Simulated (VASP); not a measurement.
# CdS (F-43m) in VASP: further runs, part 2 of 2

VASP 6.6.1. The steps go on from the part before.

### Step 3. Elastic constants, LDA

This run uses another cell than the first one, of 20.43 Å³/atom.

INCAR

```
SYSTEM = CdS
PREC     = Accurate       ! precision mode
ENCUT    = 600            ! plane-wave cutoff, eV
EDIFF    = 1E-8           ! SCF threshold, eV
ISMEAR   = 0              ! smearing method
SIGMA    = 0.01           ! smearing width, eV
LREAL    = .False.        ! projectors in reciprocal space
LASPH    = .True.         ! aspherical terms in the spheres
NELM     = 100            ! most SCF steps
ALGO     = Normal         ! electronic algorithm
ISIF     = 3              ! what is computed and relaxed
LWAVE    = .False.        ! write WAVECAR
LCHARG   = .True.         ! write CHGCAR
NBANDS   = 16             ! bands
IBRION   = 6              ! ionic algorithm
NFREE    = 2            
POTIM    = 0.015          ! step
NSW      = 1              ! ionic steps
```

KPOINTS

```
regular mesh
0
Gamma
  8 8 8
  0 0 0
```

POSCAR

```
CdS
1.0
    0.0000000000      2.7337493894      2.7337493894
    2.7337493894      0.0000000000      2.7337493894
    2.7337493894      2.7337493894      0.0000000000
Cd S
1 1
Direct
    0.0000000000      0.0000000000      0.0000000000
    0.7500000000      0.7500000000      0.7500000000
```

Potentials or basis: VASP PAW LDA potentials, release 64 (Cd, S).

Run with:

```console
cat potpaw_LDA.64/Cd/POTCAR potpaw_LDA.64/S/POTCAR > POTCAR
mpirun -np 1 vasp_std > vasp.out
```

OUTCAR:

```text
SYSTEM = CdS
   PREC = Accurate
   ENCUT = 600
   EDIFF = 1E-8
   ISMEAR = 0
   LREAL = .False.
   LASPH = .True.
   NELM = 100
   ISIF = 3
   IBRION = 6
   NFREE = 2
   POTIM = 0.015
   NSW = 1

 ion  position               nearest neighbor table
   1  0.000  0.000  0.000-   2 2.37   2 2.37   2 2.37   2 2.37
   2  0.750  0.750  0.750-   1 2.37   1 2.37   1 2.37   1 2.37

  LATTYP: Found a face centered cubic cell.
 ALAT       =     5.4674987788

  Lattice vectors:

 A1 = (   0.0000000000,   2.7337493894,   2.7337493894)
 A2 = (   2.7337493894,   0.0000000000,   2.7337493894)
 A3 = (   2.7337493894,   2.7337493894,   0.0000000000)

Analysis of symmetry for initial positions (statically):
=====================================================================
 Subroutine PRICEL returns:
 Original cell was already a primitive cell.

 Routine SETGRP: Setting up the symmetry group for a
 face centered cubic supercell.

 Subroutine GETGRP returns: Found 24 space group operations
 (whereof 24 operations were pure point group operations)
 out of a pool of 48 trial point group operations.

The static configuration has the point symmetry T_d .

Analysis of symmetry for dynamics (positions and initial velocities):
[... 822 lines left out ...]
  -------------------------------------------------------------------------------------
  Total        4.0807624      4.0856201      4.0856201      0.0000000     -0.2324008      0.0000000
  in kB      160.0095109    160.1999857    160.1999857      0.0000000     -9.1125950      0.0000000
  external PRESSURE =     160.1364941 kB  Pullay stress =       0.0000000 kB
[... 17 lines left out ...]
  FREE ENERGIE OF THE ION-ELECTRON SYSTEM (eV)
  ---------------------------------------------------
  free  energy   TOTEN  =        -7.0947444746 eV

  energy  without entropy=       -7.0947444746  energy(sigma->0) =       -7.09474447

 INTERNAL STRAIN TENSORS FROM STRAINED CELLS
 ============================================

 INTERNAL STRAIN TENSOR FOR ION    1 for displacements in x,y,z  (eV/Angst):
          X           Y           Z          XY          YZ          ZX
  --------------------------------------------------------------------------------
  x    -0.00000    -0.00000    -0.00000    -0.00000   -15.49782     0.00000
  y    -0.00000    -0.00000    -0.00000    -0.00000    -0.00000   -15.49760
  z    -0.00000    -0.00000     0.00000   -15.49728    -0.00000    -0.00000

 INTERNAL STRAIN TENSORS FROM DISPLACED ATOMS
 ============================================

 INTERNAL STRAIN TENSOR FOR ION    1 for displacements in x,y,z  (eV/Angst):
          X           Y           Z          XY          YZ          ZX
  --------------------------------------------------------------------------------
  x    -0.00000    -0.00000    -0.00000     0.00000   -15.48976     0.00000
  y     0.00000    -0.00000     0.00000     0.00000     0.00000   -15.48976
  z    -0.00000    -0.00000    -0.00000   -15.48976     0.00000     0.00000

 INTERNAL STRAIN TENSOR FOR ION    2 for displacements in x,y,z  (eV/Angst):
          X           Y           Z          XY          YZ          ZX
  --------------------------------------------------------------------------------
  x    -0.00000     0.00000     0.00000     0.00000    15.49065     0.00000
  y     0.00000     0.00000     0.00000     0.00000     0.00000    15.49065
  z     0.00000     0.00000     0.00000    15.49065     0.00000     0.00000

 Eigenvectors and eigenvalues of the dynamical matrix
 ----------------------------------------------------

   1 f  =    9.669675 THz    60.756361 2PiTHz  322.545646 cm-1    39.990545 meV
             X         Y         Z           dx          dy          dz
      0.000000  0.000000  0.000000    -0.470900    0.000000    0.000000
      4.100624  4.100624  4.100624     0.882187   -0.000000    0.000000
[... 21 lines left out ...]
   6 f/i=    0.002313 THz     0.014535 2PiTHz    0.077163 cm-1     0.009567 meV
             X         Y         Z           dx          dy          dz
      0.000000  0.000000  0.000000     0.842913   -0.260291    0.000000
      4.100624  4.100624  4.100624     0.449936   -0.138940    0.000000

--------------------------------------------------------------------------------------------------------

 ELASTIC MODULI CONTR FROM IONIC RELAXATION (kBar)
 Direction    XX          YY          ZZ          XY          YZ          ZX
 --------------------------------------------------------------------------------
 XX          -0.0000     -0.0000     -0.0000     -0.0000     -0.0000      0.0000
 YY          -0.0000     -0.0000     -0.0000     -0.0000     -0.0000     -0.0000
 ZZ          -0.0000     -0.0000     -0.0000     -0.0000     -0.0000      0.0000
 XY          -0.0000     -0.0000     -0.0000   -986.0086      0.0000     -0.0000
 YZ          -0.0000     -0.0000     -0.0000      0.0000   -986.0086      0.0000
 ZX           0.0000     -0.0000      0.0000     -0.0000      0.0000   -986.0086
 --------------------------------------------------------------------------------

 TOTAL ELASTIC MODULI (kBar)
 Direction    XX          YY          ZZ          XY          YZ          ZX
 --------------------------------------------------------------------------------
 XX        1198.0036   1192.3746   1192.3746      0.0000     -0.0000     -0.0000
 YY        1192.3746   1198.0036   1192.3746      0.0000     -0.0000     -0.0000
 ZZ        1192.3746   1192.3746   1198.0036      0.0000     -0.0000      0.0000
 XY           0.0000      0.0000      0.0000     85.7993      0.0000     -0.0000
 YZ          -0.0000     -0.0000     -0.0000      0.0000     85.7993      0.0000
 ZX          -0.0000     -0.0000      0.0000     -0.0000      0.0000     85.7993
 --------------------------------------------------------------------------------
```

stdout:

```text
POSCAR found type information on POSCAR CdS
 POSCAR found :  2 types and       2 ions
 scaLAPACK will be used
 LDA part: xc-table for (Slater(with rela. corr.)+CA(PZ))
 , standard interpolation
 POSCAR, INCAR and KPOINTS ok, starting setup
 FFT: planning ... GRIDC
 FFT: planning ... GRID_SOFT
 FFT: planning ... GRID
 WAVECAR not read
 entering main loop
 Found     2 degrees of freedom:
 Adding 6 more for cell shape distortion
 Finite differences POTIM= 0.01500 DOF=   8
 bond charge predicted
 Finite differences progress:
 bond charge predicted
 Finite differences progress:
 bond charge predicted
 Finite differences progress:
 bond charge predicted
 Finite differences progress:
 bond charge predicted
 Finite differences progress:
 bond charge predicted
 Finite differences progress:
 bond charge predicted
 Finite differences progress:
 bond charge predicted
 Finite differences progress:
 bond charge predicted
 Finite differences progress:
 bond charge predicted
 Finite differences progress:
 bond charge predicted
 Finite differences progress:
 bond charge predicted
 Finite differences progress:
 bond charge predicted
 Finite differences progress:
 bond charge predicted
 Finite differences progress:
 bond charge predicted
 Finite differences progress:
 bond charge predicted
 Finite differences progress:
```

It took 21 min on 1 thread of Oxide Virtual Turin-like, shared host; peak memory 0.29 GiB.

What came out:

```
Elastic constants C11, C12, C44                         : 136, 135, 9 GPa
Voigt bulk modulus                                      : 135 GPa
Highest phonon frequency at Γ, LO-TO splitting left out : 323 cm⁻¹
```

Phonon frequencies in cm⁻¹ (negative: imaginary):
```
              q point        frequencies
(0.000, 0.000, 0.000)  0 0 0 323 323 323
```

Elastic tensor in Voigt notation (GPa, in the Cartesian axes of the cell as first typed):
```
136 135 135   0   0   0
135 136 135   0   0   0
135 135 136   0   0   0
  0   0   0   9   0   0
  0   0   0   0   9   0
  0   0   0   0   0   9
```

Clamped-ion elastic tensor (GPa):
```
136 135 135   0   0   0
135 136 135   0   0   0
135 135 136   0   0   0
  0   0   0 107   0   0
  0   0   0   0 107   0
  0   0   0   0   0 107
```

Pressure term: the cell is under a pressure of 16.0 GPa, the mean of the first three numbers on OUTCAR's first "in kB" line. That line isn't among those quoted here. VASP's IBRION = 6 tables leave the pressure out of the nine constants of the upper-left block (C11, C12, …, C33). This is a convention, and it matters only for a stressed cell: the moduli and the test of stability need the slopes of stress against strain, which include it. So 16.0 GPa was added to those nine, and the others, such as C44, are unchanged. That makes C11 136 GPa in place of 120, and the Voigt bulk modulus 135 GPa in place of 119. The table in the OUTCAR excerpt is as VASP printed it.

Caveat: the cell is under stress, which shifts elastic constants.
